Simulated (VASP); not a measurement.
# InAs (F-43m) in VASP: elastic constants with PBE

Aim: the elastic constants of InAs with PBE.

All numbers are computed with VASP 6.6.1; they aren't measurements. Logs are shortened: lines on timing, memory, paths and dates and some standing lists are left out, and cuts for length are marked.

**1. The cell of the first run**

It takes space group F-43m (No. 216, cubic). Conventional cell: a = 5.938 Å, b = 5.938 Å, c = 5.938 Å, α = 90.00°, β = 90.00°, γ = 90.00°. Within 3.4 Å of In (site symmetry -43m) lie 4 As at 2.57 Å. As (site symmetry -43m) has 4 In at 2.57 Å within 3.4 Å.

**2. Elastic constants, PBE**

File INCAR:

```
ALGO = Normal
EDIFF = 1E-8
ENCUT = 600
GGA = PE
IBRION = 6
ISIF = 3
ISMEAR = -1
LASPH = T
LCHARG = F
LREAL = F
LWAVE = F
NELM = 80
NFREE = 2
NSW = 1
POTIM = 0.015
PREC = Accurate
SIGMA = 0.15
```

File KPOINTS:

```
k-points
0
Gamma
  12 12 12
```

File POSCAR:

```
InAs
1.0
    0.0000000000      2.9690180895      2.9690180895
    2.9690180895      0.0000000000      2.9690180895
    2.9690180895      2.9690180895      0.0000000000
In As
1 1
Direct
    0.0000000000      0.0000000000      0.0000000000
    0.7500000000      0.7500000000      0.7500000000
```

Potentials or basis: VASP PAW PBE potentials, release 64 (In_d, As).

Launch:

```bash
> cat potpaw_PBE.64/In_d/POTCAR potpaw_PBE.64/As/POTCAR > POTCAR
> mpirun -np 1 vasp_std > vasp.out
```

OUTCAR:

```text
EDIFF = 1E-8
   ENCUT = 600
   GGA = PE
   IBRION = 6
   ISIF = 3
   ISMEAR = -1
   LASPH = T
   LREAL = F
   NELM = 80
   NFREE = 2
   NSW = 1
   POTIM = 0.015
   PREC = Accurate

 ion  position               nearest neighbor table
   1  0.000  0.000  0.000-   2 2.57   2 2.57   2 2.57   2 2.57
   2  0.750  0.750  0.750-   1 2.57   1 2.57   1 2.57   1 2.57

  LATTYP: Found a face centered cubic cell.
 ALAT       =     5.9380361790

  Lattice vectors:

 A1 = (   0.0000000000,   2.9690180895,   2.9690180895)
 A2 = (   2.9690180895,   0.0000000000,   2.9690180895)
 A3 = (   2.9690180895,   2.9690180895,   0.0000000000)

Analysis of symmetry for initial positions (statically):
=====================================================================
 Subroutine PRICEL returns:
 Original cell was already a primitive cell.

 Routine SETGRP: Setting up the symmetry group for a
 face centered cubic supercell.

 Subroutine GETGRP returns: Found 24 space group operations
 (whereof 24 operations were pure point group operations)
 out of a pool of 48 trial point group operations.

The static configuration has the point symmetry T_d .

Analysis of symmetry for dynamics (positions and initial velocities):
=====================================================================
 Subroutine PRICEL returns:
 Original cell was already a primitive cell.

 Routine SETGRP: Setting up the symmetry group for a
 face centered cubic supercell.

 Subroutine GETGRP returns: Found 24 space group operations
 (whereof 24 operations were pure point group operations)
 out of a pool of 48 trial point group operations.

The dynamic configuration has the point symmetry T_d .

 Subroutine INISYM returns: Found 24 space group operations
 (whereof 24 operations are pure point group operations),
 and found     1 'primitive' translations

----------------------------------------------------------------------------------------

                                     Primitive cell

  volume of cell :      52.3442

  direct lattice vectors                    reciprocal lattice vectors
     0.000000000  2.969018090  2.969018090    -0.168405845  0.168405845  0.168405845
     2.969018090  0.000000000  2.969018090     0.168405845 -0.168405845  0.168405845
     2.969018090  2.969018090  0.000000000     0.168405845  0.168405845 -0.168405845

  length of vectors
     4.198825649  4.198825649  4.198825649     0.291687480  0.291687480  0.291687480

  position of ions in fractional coordinates (direct lattice)
     0.000000000  0.000000000  0.000000000
     0.750000000  0.750000000  0.750000000

  ion indices of the primitive-cell ions
   primitive index   ion index
                 1           1
                 2           2

----------------------------------------------------------------------------------------

 KPOINTS: k-points

Automatic generation of k-mesh.
 Grid dimensions read from file:
 generate k-points for:   12   12   12

 Generating k-lattice:

  Cartesian coordinates                     Fractional coordinates (reciprocal lattice)
[... 111 lines left out ...]
------------------------ aborting loop because EDIFF is reached ----------------------------------------

  FORCE on cell =-STRESS in cart. coord.  units (eV):
  Direction    XX          YY          ZZ          XY          YZ          ZX
  --------------------------------------------------------------------------------------
  -------------------------------------------------------------------------------------
  Total        2.6501407      2.6501407      2.6501407      0.0000000     -0.0000000     -0.0000000
  in kB       81.1168328     81.1168328     81.1168328      0.0000000     -0.0000000     -0.0000000
  external PRESSURE =      81.1168328 kB  Pullay stress =       0.0000000 kB
[... 89 lines left out ...]
  FREE ENERGIE OF THE ION-ELECTRON SYSTEM (eV)
  ---------------------------------------------------
  free  energy   TOTEN  =        -7.5210066221 eV

  energy  without entropy=       -7.5192782534  energy(sigma->0) =       -7.52014244

[... ionic steps 4 to 14 ...]

--------------------------------------- Ionic step       15  -------------------------------------------

 number of electron      17.9999999 magnetization

------------------------ aborting loop because EDIFF is reached ----------------------------------------
[... 67 lines left out ...]
--------------------------------------- Ionic step       17  -------------------------------------------

 number of electron      17.9999999 magnetization

 Free energy of the ion-electron system (eV)
  ---------------------------------------------------
  ext. energy  EPLUGINS =         0.00000000
  ---------------------------------------------------
  free energy    TOTEN  =        -7.56357223 eV

  energy without entropy =       -7.56168804  energy(sigma->0) =       -7.56263014

 E-fermi :   5.5225     XC(G=0):  -9.3350

 val. band max:        5.1651102021   @ k =   0.0000   0.0000   0.0000
 cond. band min:       6.0767332062   @ k =   0.0000   0.0833   0.0000
 fundamental gap:      0.9116230041
 Fermi energy:         5.5224604530

 k-point     1 :       0.0000    0.0000    0.0000
  band No.  band energies     occupation
      1      -9.4409      2.00000
      2      -9.4374      2.00000
      3      -9.4332      2.00000
      4      -9.2865      2.00000
      5      -9.2865      2.00000
      6      -7.1515      2.00000
      7       5.0488      1.91845
      8       5.0790      1.90110
      9       5.1079      1.88135
     10       5.1651      1.83094
     11       8.9852      0.00000
     12       9.0060      0.00000
     13       9.0284      0.00000
[... 354 lines left out ...]
  band No.  band energies     occupation
      1      -9.5994      2.00000
      2      -9.3933      2.00000
      3      -9.3849      2.00000
      4      -9.2860      2.00000
      5      -9.2787      2.00000
      6      -5.3442      2.00000
      7      -0.7901      2.00000
      8       2.5014      2.00000
      9       3.7130      1.99999
     10       7.4147      0.00001
     11       9.4550      0.00000
     12      10.5383      0.00000
     13      12.2697      0.00000

 [... further k-points ...]

------------------------ aborting loop because EDIFF is reached ----------------------------------------

  FORCE on cell =-STRESS in cart. coord.  units (eV):
  Direction    XX          YY          ZZ          XY          YZ          ZX
  --------------------------------------------------------------------------------------
  -------------------------------------------------------------------------------------
  Total        2.6500101      2.6532843      2.6532843      0.0000000     -0.1692853      0.0000000
  in kB       81.1128367     81.2130551     81.2130551      0.0000000     -5.1815683      0.0000000
  external PRESSURE =      81.1796490 kB  Pullay stress =       0.0000000 kB
[... 17 lines left out ...]
  FREE ENERGIE OF THE ION-ELECTRON SYSTEM (eV)
  ---------------------------------------------------
  free  energy   TOTEN  =        -7.5635722328 eV

  energy  without entropy=       -7.5616880445  energy(sigma->0) =       -7.56263014

 INTERNAL STRAIN TENSORS FROM STRAINED CELLS
 ============================================

 INTERNAL STRAIN TENSOR FOR ION    1 for displacements in x,y,z  (eV/Angst):
          X           Y           Z          XY          YZ          ZX
  --------------------------------------------------------------------------------
  x    -0.00000    -0.00000     0.00000     0.00000   -11.29357     0.00000
  y     0.00000    -0.00000     0.00000     0.00000     0.00000   -11.29341
  z    -0.00000    -0.00000     0.00000   -11.29344     0.00000     0.00000

 INTERNAL STRAIN TENSORS FROM DISPLACED ATOMS
 ============================================

 INTERNAL STRAIN TENSOR FOR ION    1 for displacements in x,y,z  (eV/Angst):
          X           Y           Z          XY          YZ          ZX
  --------------------------------------------------------------------------------
  x     0.00000     0.00000     0.00000     0.00000   -11.29426     0.00000
  y     0.00000     0.00000     0.00000     0.00000     0.00000   -11.29426
  z     0.00000     0.00000     0.00000   -11.29426     0.00000     0.00000

 INTERNAL STRAIN TENSOR FOR ION    2 for displacements in x,y,z  (eV/Angst):
          X           Y           Z          XY          YZ          ZX
  --------------------------------------------------------------------------------
  x     0.00000     0.00000     0.00000     0.00000    11.28716     0.00000
  y    -0.00000     0.00000    -0.00000     0.00000     0.00000    11.28716
  z     0.00000     0.00000     0.00000    11.28716     0.00000     0.00000

 Eigenvectors and eigenvalues of the dynamical matrix
 ----------------------------------------------------

   1 f  =    7.026790 THz    44.150625 2PiTHz  234.388489 cm-1    29.060456 meV
             X         Y         Z           dx          dy          dz
      0.000000  0.000000  0.000000    -0.628314    0.000000    0.000000
      4.453527  4.453527  4.453527     0.777960    0.000000    0.000000
[... 21 lines left out ...]
   6 f/i=    0.000605 THz     0.003802 2PiTHz    0.020182 cm-1     0.002502 meV
             X         Y         Z           dx          dy          dz
      0.000000  0.000000  0.000000     0.000000    0.550101    0.550101
      4.453527  4.453527  4.453527     0.000000    0.444285    0.444285

--------------------------------------------------------------------------------------------------------

 ELASTIC MODULI CONTR FROM IONIC RELAXATION (kBar)
 Direction    XX          YY          ZZ          XY          YZ          ZX
 --------------------------------------------------------------------------------
 XX          -0.0000     -0.0000     -0.0000     -0.0000      0.0000      0.0000
 YY          -0.0000     -0.0000     -0.0000     -0.0000     -0.0000      0.0000
 ZZ          -0.0000     -0.0000     -0.0000      0.0000     -0.0000      0.0000
 XY          -0.0000     -0.0000      0.0000   -426.0147      0.0000      0.0000
 YZ           0.0000     -0.0000     -0.0000      0.0000   -426.0147      0.0000
 ZX           0.0000      0.0000      0.0000      0.0000      0.0000   -426.0147
 --------------------------------------------------------------------------------

 TOTAL ELASTIC MODULI (kBar)
 Direction    XX          YY          ZZ          XY          YZ          ZX
 --------------------------------------------------------------------------------
 XX         959.1233    664.1364    664.1364     -0.0000     -0.0000      0.0000
 YY         664.1364    959.1233    664.1364     -0.0000      0.0000      0.0000
 ZZ         664.1364    664.1364    959.1233     -0.0000     -0.0000      0.0000
 XY          -0.0000     -0.0000     -0.0000    346.1678      0.0000     -0.0000
 YZ          -0.0000      0.0000     -0.0000      0.0000    346.1678      0.0000
 ZX           0.0000      0.0000      0.0000     -0.0000      0.0000    346.1678
 --------------------------------------------------------------------------------
```

It took 48 min on 1 thread of Intel Xeon Platinum 8488C (Sapphire Rapids), shared host; peak memory 0.8 GiB.

Results:

```
Elastic constants C11, C12, C44                         : 104, 75, 35 GPa
Voigt bulk modulus                                      : 84 GPa
Highest phonon frequency at Γ, LO-TO splitting left out : 234 cm⁻¹
```

Phonon frequencies in cm⁻¹ (negative: imaginary):
| q point | frequencies |
| --- | --- |
| (0.000, 0.000, 0.000) | 0 0 0 234 234 234 |

Elastic tensor in Voigt notation (GPa, in the Cartesian axes of the cell as first typed):
```
104  75  75   0   0   0
 75 104  75   0   0   0
 75  75 104   0   0   0
  0   0   0  35   0   0
  0   0   0   0  35   0
  0   0   0   0   0  35
```

Clamped-ion elastic tensor (GPa):
```
104  75  75   0   0   0
 75 104  75   0   0   0
 75  75 104   0   0   0
  0   0   0  77   0   0
  0   0   0   0  77   0
  0   0   0   0   0  77
```

Note on the elastic constants: the cell is under a pressure of 8.1 GPa, the mean of the first three numbers on OUTCAR's first "in kB" line. VASP's IBRION = 6 tables leave the pressure out of the nine constants of the upper-left block (C11, C12, …, C33). This is a convention, and it matters only for a stressed cell: the moduli and the test of stability need the slopes of stress against strain, which include it. So 8.1 GPa was added to those nine, and the others, such as C44, are unchanged. That makes C11 104 GPa in place of 96, and the Voigt bulk modulus 84 GPa in place of 76. The table in the OUTCAR excerpt is as VASP printed it.

Caveat: the cell is under stress, which shifts elastic constants; spin-orbit coupling is left out, which moves the levels of the heavy elements.
